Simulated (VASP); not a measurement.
The system is Si2P3.

```xyz
5
Lattice="4.6476 0.0000 0.0000 -2.3238 4.0250 0.0000 0.0000 0.0000 5.5793" Properties=species:S:1:pos:R:3 pbc="T T T"
Si    0.0000    0.0000    4.5244
Si    0.0000    0.0000    1.0549
P     2.3238    0.0000    0.0000
P    -1.1619    2.0125    0.0000
P     1.1619    2.0125    0.0000
```

The cell was generated, and may not be a known phase.

* Program: VASP 6.6.1
* Task: relaxation of cell and atoms
* Functional: PBE
* Potentials or basis: VASP PAW PBE potentials, release 64 (Si, P)
* Cutoff: 500 eV
* k mesh: 4 × 4 × 3
* Occupations: gaussian, width 0.2 eV
* Spin: no spin polarisation

At the start: pressure 13.1 GPa; volume 20.87 Å³/atom.

Problem. Where does the relaxation end?

Solution. Over 23 steps the energy falls by 313.3 meV/atom and the volume is 19.73 Å³/atom (-5.5 %); space group P6/mmm (No. 191, to 0.1 Å) before and after.

The path:
```
step  energy change (eV)  largest force (eV/Å)  pressure (GPa)  volume (Å³)
   1              0.0000                5.4020           13.11       104.37
   2             -0.5445                1.6818           -5.56       132.34
   3             -1.1113                0.1322           -0.03       118.16
   4             -1.1121                0.0757            0.14       117.87
   5             -1.1122                0.0194            0.31       117.59
   6             -1.1197                0.1015           -0.26       118.24
   7             -1.1201                0.1394           -0.43       118.44
   8             -1.1252                0.1829           -0.38       117.67
   9             -1.1424                0.3198           -0.25       115.36
  10             -1.1865                0.6459           -0.04       110.71
  11             -1.4309                1.0577            0.45       101.33
  12              0.7920                9.4673           21.92        82.22
  13             -1.3915                1.7304            1.50        99.90
  14             -1.3934                0.3573            6.04        91.11
  15             -1.4759                1.5856            2.77        96.14
  16             -1.4758                1.1084            4.26        93.36
  17             -1.4860                1.3227            3.64        94.37
  18             -1.4827                1.2257            3.93        93.88
  19             -1.5233                0.7490            2.85        94.90
  20             -1.5604                0.2904            0.49        97.49
  21             -1.5606                0.2378            0.61        97.34
  22             -1.5633                0.1643            0.41        97.66
  23             -1.5665                0.0392           -0.15        98.64
```

Final structure:
```cif
data_structure
_symmetry_space_group_name_H-M 'P 1'
_symmetry_Int_Tables_number 1
_cell_length_a 4.9553
_cell_length_b 4.9553
_cell_length_c 4.6384
_cell_angle_alpha 90.000
_cell_angle_beta 90.000
_cell_angle_gamma 120.000
_cell_volume 98.64
loop_
_atom_site_label
_atom_site_type_symbol
_atom_site_fract_x
_atom_site_fract_y
_atom_site_fract_z
_atom_site_occupancy
Si1 Si 0.00000 0.00000 0.75288 1
Si2 Si 0.00000 0.00000 0.24712 1
P1 P 0.50000 0.00000 0.00000 1
P2 P 0.00000 0.50000 0.00000 1
P3 P 0.50000 0.50000 0.00000 1
```

Caveat: the k points lie up to 0.45 Å⁻¹ apart in the final cell, too coarse for converged energies and pressures of a metal; a cell axis changed by over 15 % at a fixed basis, so the end point is rough; an odd number of electrons without spin polarisation forces a metal; a magnetic or distorted state may lie lower; the relaxation stopped at a loose force limit of 0.08 eV/Å, so its end isn't a converged minimum.

The PBE cell relaxation behind this (5 atoms in its input) took 4.5 min of wall time on one MPI rank of Intel Xeon 8481C. Command: `mpirun -np 1 vasp_std > vasp.out`. The host was shared, so the time is rough.
